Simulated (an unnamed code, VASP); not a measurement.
Si: VASP beside the unnamed code

```
CELL_PARAMETERS angstrom
3.87060 0.00000 0.00000
-1.93530 3.35203 0.00000
0.00000 0.00000 6.35447
ATOMIC_POSITIONS crystal
Si 0.33333 0.66667 0.99951
Si 0.66667 0.33333 0.49951
Si 0.33333 0.66667 0.37449
Si 0.66667 0.33333 0.87449
```

Alike in both runs: task single point; functional PBE; k mesh 9 × 9 × 6; no spin polarisation.

|  | VASP | unnamed code |
| --- | --- | --- |
| version | VASP 6.6.1 | unnamed code |
| potentials or method | VASP PAW PBE potentials, release 64 (Si) | scalar-relativistic, plane waves, PAW |
| plane-wave cutoff (eV) | 520 | 420 |
| occupations | gaussian, width 0.01 eV | fixed |
| valence electrons in the cell | 16 | 16 |

VASP gave:

```
gap on the k mesh at the Fermi level (eV)                     : 0.49
least direct gap on the mesh (eV)                             : 0.91
pressure (GPa)                                                : -0.8
traceless stress, the component that is largest in VASP (GPa) : 0.72
```

Problem. What did the unnamed code give for the same quantities?

Solution. gap on the k mesh at the Fermi level (eV): 0.49; least direct gap on the mesh (eV): 0.90; pressure (GPa): -0.7; traceless stress, the component that is largest in VASP (GPa): 0.72.

Time and hardware:

- unnamed code: 0.92 s of wall time on 4 threads of an Intel Xeon Platinum 8488C (Sapphire Rapids), started by `dft run input.yaml --threads 4 --pin off --max-ram 10240MiB --backend cpu --events-out ev --progress --plain --runs-dir out`.

Each run was timed once on a host shared with other jobs, which can slow it. A run may also have computed things that aren't shown. The unnamed code was a development build.
